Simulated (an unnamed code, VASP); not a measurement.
# C in VASP and in the unnamed code

File INCAR:

```
PREC = Accurate ; ENCUT = 910
EDIFF = 1E-7 ; ISMEAR = 0
SIGMA = 0.1 ; LREAL = F
LASPH = T ; NELM = 120
ALGO = Normal ; ISIF = 3
LWAVE = F ; LCHARG = F
IBRION = 2 ; NSW = 80
EDIFFG = -0.01 ; GGA_COMPAT = F
NELMIN = 4
```

File KPOINTS:

```
regular mesh
0
Gamma
  1 1 1
```

The input POSCAR:

```
C
1.0
    1.2280479700     -2.1270618200      0.0000000000
    1.2280479700      2.1270618200      0.0000000000
    0.0000000000      0.0000000000      7.1732677600
C
4
Direct
    0.0833794600      0.9166205400      0.7531376000
    0.5833794600      0.4166205400      0.2468624000
    0.9166205400      0.0833794600      0.2468624000
    0.4166205400      0.5833794600      0.7531376000
```

Input for the unnamed code:

```yaml
crystal:
  lattice:
    - [1.22804797, -2.12706182, 0.0]
    - [1.22804797, 2.12706182, 0.0]
    - [0.0, 0.0, 7.17326776]
  atoms:
    - { symbol: C, position: [0.08337946, 0.91662054, 0.7531376] }
    - { symbol: C, position: [0.58337946, 0.41662054, 0.2468624] }
    - { symbol: C, position: [0.91662054, 0.08337946, 0.2468624] }
    - { symbol: C, position: [0.41662054, 0.58337946, 0.7531376] }
basis:
  ecutwfc: 420
kpoints:
  mp_grid: { grid: [1, 1, 1] }
hamiltonian:
  xc: lda
scf:
  occupations: { method: gaussian, width: 0.1 }
output:
  forces: true
  stress: true
  eigenvalues: true
relax:
  adjacent_minimum: "off"
  f_tol: 0.01
  max_steps: 60
  cell: { stress_tol: 0.05 }
```

Alike in both runs: task relaxation of cell and atoms; functional LDA; k mesh 1 × 1 × 1; occupations gaussian, width 0.1 eV; no spin polarisation.

|  | VASP | unnamed code |
| --- | --- | --- |
| version | VASP 6.6.1 | unnamed code |
| potentials or method | VASP PAW LDA potentials, release 64 (C_h), cutoff 910 eV | scalar-relativistic, plane waves, PAW |
| valence electrons in the cell | 16 | 16 |

The unnamed code gave:

| Property | Result |
| --- | --- |
| gap on the k mesh at the Fermi level, each at its own relaxed structure (eV) | 5.40 |
| relaxed volume (Å³/atom) | 14.19 |
| relaxed cell length with the largest relative difference (Å) | 10.411 |

**Question.** Estimate VASP's values.

**Answer.** gap on the k mesh at the Fermi level, each at its own relaxed structure (eV): 5.27; relaxed volume (Å³/atom): 10.92; relaxed cell length with the largest relative difference (Å): 8.017.

LDA's correlation is that of Perdew and Zunger in VASP and of Perdew and Wang (1992) in the unnamed code. One of these differences is far larger than is usual between the two programs; its cause wasn't traced.

The k mesh is coarse, so the values compare programs but aren't converged. Noted on VASP's run: the cutoff is short for stress, so the pressure is rough; the volume moved by over 15 %.

Time and hardware:

- unnamed code: 7.5 s of wall time on 1 thread of a virtual AMD Turin (Zen 5), started by `dft run input.yaml --threads 1 --pin off --max-ram 2560MiB --backend cpu --events-out ev --progress --plain --runs-dir out`.

Each time is that of a single run on a host shared with other jobs, which can slow it. The unnamed code's time covers its whole relaxation, of 45 steps. The unnamed code was a development build. These times show the scale of the cost.
